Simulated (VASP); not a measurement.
# AlSn4Se8 in VASP: a series of runs

Runs on AlSn4Se8. Level: PBEsol. Tasks: single point.

Program: VASP 6.6.1. These are calculated values, not measurements. Logs are shortened: lines on timing, memory, paths and dates and some standing lists are left out, and cuts for length are marked.

## Step 1: The cell of the first run

The cell holds a slab with vacuum, 13 atoms: a = 7.740 Å, b = 7.740 Å, c = 15.900 Å, α = 90.00°, β = 90.00°, γ = 120.00°.

## Step 2: Single point, PBEsol, collinear spin, zero start

Contents of INCAR:

```
ALGO = Normal ; EDIFF = 1E-6
ENCUT = 400 ; GGA = PS
GGA_COMPAT = F ; ISIF = 2
ISMEAR = 0 ; ISPIN = 2
LASPH = T ; LCHARG = F
LORBIT = 11 ; LREAL = F
LWAVE = F ; MAGMOM = 0 0 0 0 0 0 0 0 0 0 0 0 0
NBANDS = 70 ; NELM = 200
NELMDL = -8 ; PREC = Accurate
SIGMA = 0.02
```

Contents of KPOINTS:

```
k-points
0
Gamma
  2 2 1
```

Contents of POSCAR:

```
AlSn4Se8
1.0
    7.7400000000      0.0000000000      0.0000000000
   -3.8700000000      6.7030370000      0.0000000000
    0.0000000000      0.0000000000     15.9000000000
Sn Se Al
4 8 1
Direct
   -0.0122532039     -0.0127175189      0.1467564780
   -0.0036000535      0.5041068698      0.1522732075
    0.4938785957     -0.0007978473      0.1449219497
    0.4958973172      0.5039036783      0.1507952201
    0.3276939203      0.1722953342      0.2516525157
    0.1557181094      0.3325049526      0.0562556604
    0.3276739360      0.6715008436      0.2496645283
    0.1539180330      0.8252128103      0.0498984277
    0.8337737017      0.1722577393      0.2518635220
    0.6703092548      0.3443539100      0.0533708805
    0.8264466514      0.6587700471      0.2517258491
    0.6614621401      0.8284113604      0.0490777987
    0.5809437749      1.1759991777      0.3609265409
```

Potentials or basis: VASP PAW PBE potentials, release 64 (Sn_d, Se, Al).

Command:

```console
$ cat potpaw_PBE.64/Sn_d/POTCAR potpaw_PBE.64/Se/POTCAR potpaw_PBE.64/Al/POTCAR > POTCAR
$ mpirun -np 1 vasp_std > vasp.out
```

OUTCAR:

```text
EDIFF = 1E-6
   ENCUT = 400
   GGA = PS
   ISIF = 2
   ISMEAR = 0
   ISPIN = 2
   LASPH = T
   LORBIT = 11
   LREAL = F
   NELM = 200
   NELMDL = -8
   PREC = Accurate

 ion  position               nearest neighbor table
   1  0.988  0.987  0.147-  12 2.68   8 2.69   6 2.73  11 2.76   9 2.82   5 2.83
   2  0.996  0.504  0.152-  11 2.69  10 2.69   6 2.69   8 2.70   7 2.71   9 2.73
   3  0.494  0.999  0.145-  12 2.73  10 2.73   8 2.73   7 2.76   5 2.84   9 2.84
   4  0.496  0.504  0.151-  12 2.71  10 2.72   6 2.73  11 2.74   5 2.74   7 2.75
   5  0.328  0.172  0.252-  13 2.61   4 2.74   1 2.83   3 2.84
   6  0.156  0.333  0.056-   2 2.69   1 2.73   4 2.73
   7  0.328  0.672  0.250-   2 2.71   4 2.75   3 2.76
   8  0.154  0.825  0.050-   1 2.69   2 2.70   3 2.73
   9  0.834  0.172  0.252-  13 2.63   2 2.73   1 2.82   3 2.84
  10  0.670  0.344  0.053-   2 2.69   4 2.72   3 2.73
  11  0.826  0.659  0.252-   2 2.69   4 2.74   1 2.76
  12  0.661  0.828  0.049-   1 2.68   4 2.71   3 2.73
  13  0.581  0.176  0.361-   5 2.61   9 2.63

  LATTYP: Found a hexagonal cell.
 ALAT       =     7.7400000000
 C/A-ratio  =     2.0542635659

  Lattice vectors:

 A1 = (   7.7400000000,   0.0000000000,   0.0000000000)
 A2 = (  -3.8700000000,   6.7030370000,   0.0000000000)
 A3 = (   0.0000000000,   0.0000000000,  15.9000000000)

Analysis of symmetry for initial positions (statically):
=====================================================================
 Subroutine PRICEL returns:
 Original cell was already a primitive cell.

 Routine SETGRP: Setting up the symmetry group for a
 hexagonal supercell.

 Subroutine GETGRP returns: Found  1 space group operations
 (whereof  1 operations were pure point group operations)
 out of a pool of 24 trial point group operations.

The static configuration has the point symmetry C_1 .

Analysis of symmetry for dynamics (positions and initial velocities):
=====================================================================
 Subroutine PRICEL returns:
 Original cell was already a primitive cell.

 Routine SETGRP: Setting up the symmetry group for a
 hexagonal supercell.

 Subroutine GETGRP returns: Found  1 space group operations
 (whereof  1 operations were pure point group operations)
 out of a pool of 24 trial point group operations.
[... 171 lines left out ...]
 Fermi energy:        -1.1736299987

 spin component 1

 k-point     1 :       0.0000    0.0000    0.0000
  band No.  band energies     occupation
      1     -22.9394      1.00000
      2     -22.9252      1.00000
      3     -22.8764      1.00000
      4     -22.8673      1.00000
      5     -22.8595      1.00000
      6     -22.8493      1.00000
[... 261 lines left out ...]
     64       3.3184      0.00000
     65       3.3729      0.00000
 Fermi energy:        -1.1736299987

 spin component 2

 k-point     1 :       0.0000    0.0000    0.0000
  band No.  band energies     occupation
      1     -22.9394      1.00000
      2     -22.9252      1.00000
      3     -22.8764      1.00000
      4     -22.8673      1.00000
      5     -22.8595      1.00000
      6     -22.8493      1.00000
[... 261 lines left out ...]
     64       3.3184      0.00000
     65       3.3729      0.00000
 [bands above 65 left out]

------------------------ aborting loop because EDIFF is reached ----------------------------------------

  FORCE on cell =-STRESS in cart. coord.  units (eV):
  Direction    XX          YY          ZZ          XY          YZ          ZX
  --------------------------------------------------------------------------------------
  -------------------------------------------------------------------------------------
  Total        1.3063698     -0.9902326      0.0681617     -0.0716553     -0.0228408      0.0103958
  in kB        2.5372719     -1.9232605      0.1323858     -0.1391711     -0.0443621      0.0201911
  external PRESSURE =       0.2487990 kB  Pullay stress =       0.0000000 kB

 VOLUME and BASIS-vectors are now :
 -----------------------------------------------------------------------------
  energy-cutoff  :      400.00
  volume of cell :      824.92
      direct lattice vectors                 reciprocal lattice vectors
     7.740000000  0.000000000  0.000000000     0.129198966  0.074593054  0.000000000
    -3.870000000  6.703037000  0.000000000     0.000000000  0.149186108  0.000000000
     0.000000000  0.000000000 15.900000000     0.000000000  0.000000000  0.062893082

 POSITION                                       TOTAL-FORCE (eV/Angst)
 -----------------------------------------------------------------------------------
      3.82438      6.61779      2.33343        -0.001326      0.002048      0.009101
      5.76124      3.37905      2.42114        -0.006926      0.005820     -0.006707
     -0.04429      6.69769      2.30426         0.006247     -0.000463      0.007634
      1.88814      3.37769      2.39764         0.008439      0.012158      0.006844
      1.86957      1.15490      4.00127        -0.001164      0.002853      0.013412
     -0.08154      2.22879      0.89447         0.005252      0.002508     -0.022555
     -0.06251      4.50110      3.96967         0.012141     -0.005249      0.013120
     -2.00225      5.53143      0.79339        -0.004064     -0.001278     -0.017493
      5.78677      1.15465      4.00463         0.004551     -0.004098      0.011925
      3.85554      2.30822      0.84860        -0.008092      0.002724     -0.013650
      3.84726      4.41576      4.00244        -0.010150     -0.009145      0.011747
      1.91376      5.55287      0.78034        -0.001453     -0.006621     -0.017146
      3.81539      1.17973      5.73873        -0.003456     -0.001257      0.003769
 -----------------------------------------------------------------------------------
    total drift:                               -0.000213      0.002423     -0.001680

  FREE ENERGIE OF THE ION-ELECTRON SYSTEM (eV)
  ---------------------------------------------------
  free  energy   TOTEN  =       -54.5274619620 eV

  energy  without entropy=      -54.5274619620  energy(sigma->0) =      -54.52746196

 total charge

# of ion       s       p       d       tot
------------------------------------------
    1        1.124   0.965  10.078  12.167
    2        1.055   1.027  10.110  12.192
    3        1.147   0.937  10.074  12.158
    4        1.099   0.985  10.092  12.176
    5        1.477   2.328   0.028   3.834
    6        1.482   2.305   0.025   3.812
    7        1.482   2.301   0.024   3.807
    8        1.481   2.306   0.027   3.814
    9        1.477   2.333   0.027   3.837
   10        1.482   2.304   0.026   3.812
   11        1.480   2.306   0.025   3.811
   12        1.481   2.301   0.027   3.809
   13        0.598   0.151   0.000   0.749
--------------------------------------------------
tot         16.866  22.549  40.564  79.978

 magnetization (x)

# of ion       s       p       d       tot
------------------------------------------
    1       -0.000   0.000   0.000  -0.000
    2       -0.000   0.000  -0.000  -0.000
    3       -0.000  -0.000  -0.000  -0.000
    4       -0.000  -0.000   0.000   0.000
    5       -0.000   0.000   0.000   0.000
    6        0.000  -0.000  -0.000  -0.000
    7        0.000  -0.000   0.000  -0.000
    8        0.000  -0.000  -0.000   0.000
    9        0.000  -0.000   0.000  -0.000
   10        0.000  -0.000  -0.000  -0.000
   11       -0.000  -0.000   0.000  -0.000
   12        0.000  -0.000  -0.000  -0.000
   13        0.000  -0.000   0.000   0.000
--------------------------------------------------
tot         -0.000  -0.000   0.000  -0.000
```

OSZICAR:

```text
N       E                     dE             d eps       ncg     rms          rms(c)
DAV:   1     0.824895870945E+03    0.82490E+03   -0.39370E+04  1312   0.110E+03
DAV:   2     0.592856413109E+02   -0.76561E+03   -0.74038E+03  1322   0.275E+02
[... 18 lines left out ...]
DAV:  21    -0.545274058278E+02   -0.58882E-04   -0.15298E-06   960   0.261E-03    0.220E-03
DAV:  22    -0.545274477019E+02   -0.41874E-04   -0.17975E-06   976   0.211E-03    0.124E-03
DAV:  23    -0.545274576835E+02   -0.99815E-05   -0.51858E-07   936   0.115E-03    0.119E-03
DAV:  24    -0.545274603789E+02   -0.26954E-05   -0.14161E-07   856   0.680E-04    0.660E-04
DAV:  25    -0.545274616844E+02   -0.13055E-05   -0.11755E-07   848   0.600E-04    0.219E-04
DAV:  26    -0.545274619620E+02   -0.27764E-06   -0.23379E-08   880   0.377E-04
   1 F= -.54527462E+02 E0= -.54527462E+02  d E =-.741644E-15  mag=     0.0000
```

stdout:

```text
POSCAR found type information on POSCAR SnSeAl
 POSCAR found :  3 types and      13 ions
 scaLAPACK will be used
 -----------------------------------------------------------------------------
|                                                                             |
|                                                                             |
|     You enforced a specific xc type in the INCAR file but a different       |
|     I HOPE YOU KNOW WHAT YOU ARE DOING!                                     |
|                                                                             |
 -----------------------------------------------------------------------------

 LDA part: xc-table for (Slater+PW92), standard interpolation
 POSCAR, INCAR and KPOINTS ok, starting setup
 FFT: planning ... GRIDC
 FFT: planning ... GRID_SOFT
 FFT: planning ... GRID
 WAVECAR not read
 entering main loop
```

Run time: 26 min. Hardware: 1 thread of Intel Xeon 8259CL, shared host; peak memory 0.92 GiB.

What came out:

```yaml
Free_energy: -54.5275 eV
Largest_force: 0.023 eV/Å
Net_moment: 0.00 μB per cell
Valence_electrons_inside_the_program's_atomic_spheres: Sn 12.17, 12.19, 12.16, 12.18; Se 3.83, 3.81, 3.84 (each value once); Al 0.75
```

Forces on the atoms (eV/Å):
```
Sn  -0.001  0.002  0.009
Sn  -0.007  0.006 -0.007
Sn   0.006  0.000  0.008
Sn   0.008  0.012  0.007
Se  -0.001  0.003  0.013
Se   0.005  0.003 -0.023
Se   0.012 -0.005  0.013
Se  -0.004 -0.001 -0.017
Se   0.005 -0.004  0.012
Se  -0.008  0.003 -0.014
Se  -0.010 -0.009  0.012
Se  -0.001 -0.007 -0.017
Al  -0.003 -0.001  0.004
```

Caveat: the k points lie up to 0.47 Å⁻¹ apart; there is no dipole correction, which matters where the two faces differ; no moment was typed at the start, so none could form; the PAW data sets were made with another functional, which shifts forces and pressure a little; spin-orbit coupling is left out, which moves the levels of the heavy elements.

## Step 3: Single point, PBEsol, collinear spin, zero start

Contents of INCAR:

```
SYSTEM = AlSn4Se8
PREC = Accurate
ENCUT = 400
EDIFF = 1E-6
ISMEAR = 0
SIGMA = 0.02
LREAL = .FALSE.
LASPH = .TRUE.
NELM = 200
ALGO = Normal
ISIF = 2
LWAVE = .FALSE.
LCHARG = .FALSE.
ISPIN = 2
MAGMOM = 0 0 0 0 0 0 0 0 0 0 0 0 0
LORBIT = 11
GGA = PS
NBANDS = 70
GGA_COMPAT = .FALSE.
NELMDL = -8
```

Contents of KPOINTS:

```
regular mesh
0
G
  2 2 1
  0 0 0
```

Contents of POSCAR:

```
AlSn4Se8
1.0
    7.7400000000      0.0000000000      0.0000000000
   -3.8700000000      6.7030370000      0.0000000000
    0.0000000000      0.0000000000     15.9000000000
Sn Se Al
4 8 1
Direct
   -0.0087566944     -0.0111919418      0.1448327044
    0.0007322037      0.5021514875      0.1539659119
    0.4961496618     -0.0027544231      0.1477657862
    0.4957390319      0.5019245754      0.1525604403
    0.3217239794      0.1614427908      0.2548839623
    0.1569357019      0.3262900085      0.0553457233
    0.3320608668      0.6721987362      0.2524654088
    0.1583402657      0.8281156735      0.0510015723
    0.8358715722      0.1618803536      0.2552794340
    0.6702243823      0.3391591006      0.0552442767
    0.8288247902      0.6594234822      0.2576628302
    0.6656362072      0.8310744816      0.0505089937
    0.6417133469      1.2894207506      0.3376656604
```

Potentials or basis: VASP PAW PBE potentials, release 64 (Sn_d, Se, Al).

Command:

```console
$ cat potpaw_PBE.64/Sn_d/POTCAR potpaw_PBE.64/Se/POTCAR potpaw_PBE.64/Al/POTCAR > POTCAR
$ mpirun -np 1 vasp_std > vasp.out
```

Wall time 28 min (1 thread of Intel Xeon 8259CL, shared host); peak memory 0.92 GiB.

The run converged. Its results:

```
Free energy                                           : -54.7385 eV
Largest force                                         : 0.464 eV/Å
Net moment                                            : 0.00 μB per cell
Valence electrons inside the program's atomic spheres : Sn 12.19, 12.17, 12.16 (each value once); Se 3.84, 3.81, 3.80 (each value once); Al 0.74
```

Forces in eV/Å, atoms in the order of the input:
```
Sn   0.004 -0.015 -0.003
Sn   0.009 -0.031  0.009
Sn   0.003 -0.032  0.031
Sn  -0.005 -0.026  0.016
Se  -0.025 -0.070  0.038
Se   0.013 -0.049 -0.027
Se   0.015 -0.016  0.046
Se   0.001 -0.009 -0.009
Se   0.024 -0.072  0.043
Se  -0.016 -0.053 -0.001
Se  -0.016 -0.022  0.069
Se  -0.010 -0.020 -0.007
Al   0.005  0.416 -0.205
```

Levels at points of the mesh, in eV from the Fermi level:
Spin up:
```tsv
k point	band 49	band 50	band 51	band 52	band 53	band 54	band 55	band 56	band 57	band 58
(0.00, 0.00, 0.00)	-1.30	-1.22	-1.19	-0.97	-0.96	-0.19	-0.08	0.08	1.02	2.01
(0.50, 0.00, 0.00)	-1.74	-1.39	-1.09	-0.96	-0.18	0.37	0.75	0.83	0.97	2.71
(0.00, 0.50, 0.00)	-1.81	-1.35	-1.11	-0.95	-0.17	0.42	0.80	0.87	0.91	2.75
(0.50, 0.50, 0.00)	-1.75	-1.40	-1.05	-0.98	-0.17	0.40	0.73	0.86	0.94	2.71
```
Spin down:
```csv
k point,band 51,band 52,band 53,band 54,band 55,band 56
"(0.00, 0.00, 0.00)",-1.19,-0.97,-0.96,-0.19,-0.08,0.08
"(0.50, 0.00, 0.00)",-1.09,-0.96,-0.18,0.37,0.75,0.83
"(0.00, 0.50, 0.00)",-1.11,-0.95,-0.17,0.42,0.80,0.87
"(0.50, 0.50, 0.00)",-1.05,-0.98,-0.17,0.40,0.73,0.86
```

Caveat: the k points lie up to 0.47 Å⁻¹ apart; there is no dipole correction, which matters where the two faces differ; no moment was typed at the start, so none could form; the PAW data sets were made with another functional, which shifts forces and pressure a little; spin-orbit coupling is left out, which moves the levels of the heavy elements.
